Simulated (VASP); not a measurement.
# Ta4N3 (P6/mmm) in VASP: single point with PBE

Aim: the single point of Ta4N3 with PBE.

Program: VASP 6.6.1. These are calculated values, not measurements. Logs are shortened: lines on timing, memory, paths and dates and some standing lists are left out, and cuts for length are marked.

## Step 1: The cell of the first run

The structure is hexagonal, space group P6/mmm (No. 191). The conventional cell has a = 4.306 Å, b = 4.306 Å, c = 7.513 Å, α = 90.00°, β = 90.00°, γ = 120.00°. Within 2.6 Å of Ta (site symmetry 6/mmm) lie 2 Ta at 1.93 Å. Within 2.4 Å of Ta (site symmetry 6/mmm) lie 2 Ta at 1.83 Å and 6 N at 2.15 Å. Within 2.4 Å of Ta (site symmetry 6mm) lie 2 Ta at 1.83 to 1.93 Å. Within 2.9 Å of N (site symmetry mmm) lie 4 N at 2.15 Å and 6 Ta at 2.15 to 2.83 Å.

The cell was generated, and may not be a known phase.

## Step 2: Single point, PBE

Contents of INCAR:

```
PREC = Accurate
ENCUT = 520
EDIFF = 1E-6
ISMEAR = 0
SIGMA = 0.1
LREAL = False
LASPH = True
NELM = 80
ALGO = Normal
ISIF = 2
LWAVE = False
LCHARG = False
GGA = PE
NBANDS = 38
```

Contents of KPOINTS:

```
Automatic mesh
0
Gamma
  6 6 2
```

Contents of POSCAR:

```
Ta4N3
1.0
    4.3064384700      0.0000000000      0.0000000000
   -2.1532192300      3.7294851100      0.0000000000
    0.0000000000      0.0000000000      7.5125056000
Ta N
4 3
Direct
    0.0000000000      0.0000000000      0.5000000000
    0.0000000000      0.0000000000      0.0000000000
    0.0000000000      0.0000000000      0.2435982300
    0.0000000000      0.0000000000      0.7564017700
    0.5000000000      0.0000000000      0.0000000000
    0.0000000000      0.5000000000      0.0000000000
    0.5000000000      0.5000000000      0.0000000000
```

Potentials or basis: VASP PAW PBE potentials, release 64 (Ta_pv, N).

Launch:

```
$ cat potpaw_PBE.64/Ta_pv/POTCAR potpaw_PBE.64/N/POTCAR > POTCAR
$ mpirun -np 1 vasp_std > vasp.out
```

OUTCAR:

```text
PREC = Accurate
   ENCUT = 520
   EDIFF = 1E-6
   ISMEAR = 0
   LREAL = False
   LASPH = True
   NELM = 80
   ISIF = 2
   GGA = PE

 ion  position               nearest neighbor table
   1  0.000  0.000  0.500-   3 1.93   4 1.93
   2  0.000  0.000  0.000-   3 1.83   4 1.83   6 2.15   6 2.15   7 2.15   7 2.15   5 2.15   5 2.15

   3  0.000  0.000  0.244-   2 1.83   1 1.93
   4  0.000  0.000  0.756-   2 1.83   1 1.93
   5  0.500  0.000  0.000-   2 2.15   2 2.15
   6  0.000  0.500  0.000-   2 2.15   2 2.15
   7  0.500  0.500  0.000-   2 2.15   2 2.15

  LATTYP: Found a hexagonal cell.
 ALAT       =     4.3064384700
 C/A-ratio  =     1.7444822798

  Lattice vectors:

 A1 = (   4.3064384700,   0.0000000000,   0.0000000000)
 A2 = (  -2.1532192300,   3.7294851100,   0.0000000000)
 A3 = (   0.0000000000,   0.0000000000,   7.5125056000)

Analysis of symmetry for initial positions (statically):
=====================================================================
 Subroutine PRICEL returns:
 Original cell was already a primitive cell.

 Routine SETGRP: Setting up the symmetry group for a
 hexagonal supercell.

 Subroutine GETGRP returns: Found 24 space group operations
 (whereof 24 operations were pure point group operations)
 out of a pool of 24 trial point group operations.

The static configuration has the point symmetry D_6h.

Analysis of symmetry for dynamics (positions and initial velocities):
=====================================================================
 Subroutine PRICEL returns:
 Original cell was already a primitive cell.

 Routine SETGRP: Setting up the symmetry group for a
 hexagonal supercell.

 Subroutine GETGRP returns: Found 24 space group operations
 (whereof 24 operations were pure point group operations)
 out of a pool of 24 trial point group operations.

The dynamic configuration has the point symmetry D_6h.

 Subroutine INISYM returns: Found 24 space group operations
 (whereof 24 operations are pure point group operations),
 and found     1 'primitive' translations

----------------------------------------------------------------------------------------

                                     Primitive cell

  volume of cell :     120.6568

  direct lattice vectors                    reciprocal lattice vectors
     4.306438470  0.000000000  0.000000000     0.232210447  0.134066764  0.000000000
    -2.153219230  3.729485110  0.000000000     0.000000000  0.268133528  0.000000000
     0.000000000  0.000000000  7.512505600     0.000000000  0.000000000  0.133111382

  length of vectors
     4.306438470  4.306438463  7.512505600     0.268133528  0.268133528  0.133111382

  position of ions in fractional coordinates (direct lattice)
     0.000000000  0.000000000  0.500000000
     0.000000000  0.000000000  0.000000000
     0.000000000  0.000000000  0.243598230
     0.000000000  0.000000000  0.756401770
     0.500000000  0.000000000  0.000000000
     1.000000000  0.500000000  0.000000000
     0.500000000  0.500000000  0.000000000

  ion indices of the primitive-cell ions
   primitive index   ion index
                 1           1
                 2           2
                 3           3
                 4           4
                 5           5
                 6           6
                 7           7

----------------------------------------------------------------------------------------

 KPOINTS: Automatic mesh

Automatic generation of k-mesh.
 Grid dimensions read from file:
 generate k-points for:    6    6    2

 Generating k-lattice:

  Cartesian coordinates                     Fractional coordinates (reciprocal lattice)
     0.038701741  0.022344461  0.000000000     0.166666667 -0.000000000  0.000000000
     0.000000000  0.044688921  0.000000000     0.000000000  0.166666667  0.000000000
     0.000000000  0.000000000  0.066555691     0.000000000  0.000000000  0.500000000

  Length of vectors
     0.044688921  0.044688921  0.066555691

  Shift w.r.t. Gamma in fractional coordinates (k-lattice)
     0.000000000  0.000000000  0.000000000

 Subroutine IBZKPT returns following result:
 ===========================================

 Found     14 irreducible k-points:

 Following reciprocal coordinates:
            Coordinates               Weight
  0.000000  0.000000  0.000000      1.000000
  0.166667  0.000000  0.000000      6.000000
  0.333333  0.000000  0.000000      6.000000
  0.500000  0.000000  0.000000      3.000000
  0.166667  0.166667  0.000000      6.000000
  0.333333  0.166667  0.000000     12.000000
  0.333333  0.333333  0.000000      2.000000
  0.000000  0.000000  0.500000      1.000000
  0.166667  0.000000  0.500000      6.000000
  0.333333  0.000000  0.500000      6.000000
  0.500000  0.000000  0.500000      3.000000
  0.166667  0.166667  0.500000      6.000000
  0.333333  0.166667  0.500000     12.000000
  0.333333  0.333333  0.500000      2.000000
   k-points           NKPTS =     14   k-points in BZ     NKDIM =     14   number of bands    NBANDS=     38
   number of dos      NEDOS =    301   number of ions     NIONS =      7
   total plane-waves  NPLWV =  57344
   dimension x,y,z NGX =    32 NGY =   32 NGZ =   56
   dimension x,y,z NGXF=    64 NGYF=   64 NGZF=  112
   ions per type =               4   3
   NGX,Y,Z   is equivalent  to a cutoff of  12.35, 12.35, 12.39 a.u.
   NGXF,Y,Z  is equivalent  to a cutoff of  24.71, 24.71, 24.78 a.u.
 SYSTEM =  unknown system
   PREC   = accura    normal or accurate (medium, high low for compatibility)
   ISTART =      0    job   : 0-new  1-cont  2-samecut
   ICHARG =      2    charge: 1-file 2-atom 10-const
   ISPIN  =      1    spin polarized calculation?
   LNONCOLLINEAR =      F non collinear calculations
   LSORBIT =      F    spin-orbit coupling
   LASPH  =      T    aspherical Exc in radial PAW
   ENCUT  =  520.0 eV  38.22 Ry    6.18 a.u.   8.01  8.01 13.97*2*pi/ulx,y,z
   NELM   =     80;   NELMIN=  2; NELMDL= -5     # of ELM steps
   EDIFF  = 0.1E-05   stopping-criterion for ELM
   LREAL  =      F    real-space projection
   EDIFFG = 0.1E-04   stopping-criterion for IOM
   NSW    =      0    number of steps for IOM
   IBRION =     -1    ionic relax: 0-MD 1-quasi-New 2-CG
   NFREE  =      0    steps in history (QN), initial steepest desc. (CG)
   ISIF   =      2    stress and relaxation
   ISYM   =      2    0-nonsym 1-usesym 2-fastsym
   POTIM  = 0.5000    time-step for ionic-motion
   TEBEG  =    0.0;   TEEND  =   0.0 temperature during run
   PSTRESS=    0.0 pullay stress
   NELECT =      59.0000    total number of electrons
   NUPDOWN=      -1.0000    fix difference up-down
   EMIN   =  10.00;   EMAX   =-10.00  energy-range for DOS
   EFERMI =   0.00;   METHOD = LEGACY
   ISMEAR =     0;   SIGMA  =   0.10  broadening in eV -4-tet -1-fermi 0-gaus
   EFERMI_NEDOS =   21; number of points for ismear=-14 and -15
   IALGO  =     38    algorithm
   IMIX   =      4    mixing-type and parameters
     AMIX     =   0.40;   BMIX     =  1.00
     AMIX_MAG =   1.60;   BMIX_MAG =  1.00
  volume/ion in A,a.u.               =      17.24       116.32
  Fermi-wavevector in a.u.,A,eV,Ry     =   1.289758  2.437289 22.632957  1.663475
  Thomas-Fermi vector in A             =   2.421631
   LORBIT       =      0    0 simple, 1 ext, 2 COOP (PROOUT), +10 PAW based schemes
   GGA     = PE    functional components
   LHFCALC =     F    Hartree Fock is set to
   AEXX    =    0.0000 exact exchange contribution
   IVDW    =     0    specifies the selected vdW correction
   LEPSILON=     F    determine dielectric tensor
   LRPA    =     F    only Hartree local field effects (RPA)
 non-spin polarized calculation
 Gauss-broadening in eV      SIGMA  =   0.10
  energy-cutoff  :      520.00
  volume of cell :      120.66
 maximum number of plane-waves:      3262
   NGX = 17   NGY = 17   NGZ = 27

 number of electron      59.0000011 magnetization

 Free energy of the ion-electron system (eV)
  ---------------------------------------------------
  ext. energy  EPLUGINS =         0.00000000
  ---------------------------------------------------
  free energy    TOTEN  =       -30.94270623 eV

  energy without entropy =      -30.89507374  energy(sigma->0) =      -30.91888998

 E-fermi :   3.6217     XC(G=0): -10.5254

 val. band max:        3.6091205153   @ k =   0.0000   0.0000   0.5000
 cond. band min:       3.6295981755   @ k =   0.3333   0.0000   0.0000
 fundamental gap:      0.0204776602
 Fermi energy:         3.6217358370

 k-point     1 :       0.0000    0.0000    0.0000
  band No.  band energies     occupation
      1     -39.4764      2.00000
      2     -33.4013      2.00000
      3     -33.0137      2.00000
      4     -32.6838      2.00000
      5     -32.6838      2.00000
      6     -31.5533      2.00000
[... 30 lines left out ...]
     37       5.8152      0.00000
     38       5.8152      0.00000

 k-point     2 :       0.1667    0.0000    0.0000
  band No.  band energies     occupation
      1     -39.4761      2.00000
      2     -33.4011      2.00000
      3     -33.0134      2.00000
      4     -32.6910      2.00000
      5     -32.6857      2.00000
      6     -31.5562      2.00000
[... 30 lines left out ...]
     37       6.0441      0.00000
     38       6.4333      0.00000

 k-point     3 :       0.3333    0.0000    0.0000
  band No.  band energies     occupation
      1     -39.4756      2.00000
      2     -33.4008      2.00000
      3     -33.0129      2.00000
      4     -32.7053      2.00000
      5     -32.6893      2.00000
      6     -31.5621      2.00000
[... 30 lines left out ...]
     37       5.6304      0.00000
[... 371 lines left out ...]
 k-point    13 :       0.3333    0.1667    0.5000
  band No.  band energies     occupation
      1     -38.5719      2.00000
      2     -36.8166      2.00000
      3     -32.5909      2.00000
      4     -32.5757      2.00000
      5     -31.9738      2.00000
      6     -31.9673      2.00000
[... 30 lines left out ...]
     37       6.0042      0.00000
     38       6.4619      0.00000

 k-point    14 :       0.3333    0.3333    0.5000
  band No.  band energies     occupation
      1     -38.5718      2.00000
      2     -36.8165      2.00000
      3     -32.5857      2.00000
      4     -32.5857      2.00000
      5     -31.9716      2.00000
      6     -31.9716      2.00000
[... 30 lines left out ...]
     37       5.6172      0.00000
     38       5.6172      0.00000

------------------------ aborting loop because EDIFF is reached ----------------------------------------

  FORCE on cell =-STRESS in cart. coord.  units (eV):
  Direction    XX          YY          ZZ          XY          YZ          ZX
  --------------------------------------------------------------------------------------
  -------------------------------------------------------------------------------------
  Total       -1.1179108     -1.1179108    187.7718074     -0.0000000     -0.0000000     -0.0000000
  in kB      -14.8445072    -14.8445071   2493.3832422     -0.0000000     -0.0000000     -0.0000000
  external PRESSURE =     821.2314093 kB  Pullay stress =       0.0000000 kB

 VOLUME and BASIS-vectors are now :
 -----------------------------------------------------------------------------
  energy-cutoff  :      520.00
  volume of cell :      120.66
      direct lattice vectors                 reciprocal lattice vectors
     4.306438470  0.000000000  0.000000000     0.232210447  0.134066764  0.000000000
    -2.153219230  3.729485110  0.000000000     0.000000000  0.268133528  0.000000000
     0.000000000  0.000000000  7.512505600     0.000000000  0.000000000  0.133111382

 POSITION                                       TOTAL-FORCE (eV/Angst)
 -----------------------------------------------------------------------------------
      0.00000      0.00000      3.75625         0.000000      0.000000     -0.000000
      0.00000      0.00000      0.00000         0.000000      0.000000     -0.000000
      0.00000      0.00000      1.83003         0.000000     -0.000000     13.421640
      0.00000      0.00000      5.68247        -0.000000      0.000000    -13.421640
      2.15322      0.00000      0.00000         0.000000      0.000000     -0.000000
     -1.07661      1.86474      0.00000         0.000000      0.000000     -0.000000
      1.07661      1.86474      0.00000         0.000000      0.000000     -0.000000
 -----------------------------------------------------------------------------------
    total drift:                                0.000000      0.000000     -0.000000

  FREE ENERGIE OF THE ION-ELECTRON SYSTEM (eV)
  ---------------------------------------------------
  free  energy   TOTEN  =       -30.9427062280 eV

  energy  without entropy=      -30.8950737366  energy(sigma->0) =      -30.91888998
```

Run time: 2.2 min. Hardware: 1 thread of Intel Xeon 8259CL, shared host; peak memory 0.25 GiB.

What came out:

```yaml
Free_energy: -30.9427 eV
Pressure: 82.1 GPa
Largest_force: 13.422 eV/Å
Band_gap_on_the_k_mesh: zero (an odd number of electrons rules out a gap without spin polarisation)
```

Forces on the atoms (eV/Å):
```
Ta    0.000   0.000   0.000
Ta    0.000   0.000   0.000
Ta    0.000   0.000  13.422
Ta    0.000   0.000 -13.422
N     0.000   0.000   0.000
N     0.000   0.000   0.000
N     0.000   0.000   0.000
```

Caveat: the k points lie up to 0.42 Å⁻¹ apart, too coarse for converged energies and pressures of a metal; atoms lie so close that the PAW spheres overlap strongly, which falsifies energies and pressures; spin-orbit coupling is left out, which moves the levels of the heavy elements; forces of over 1 eV/Å act on the atoms, so gaps and moduli don't describe the material at rest.

The gap in the log of VASP goes by the Fermi energy; the results here count the filled bands.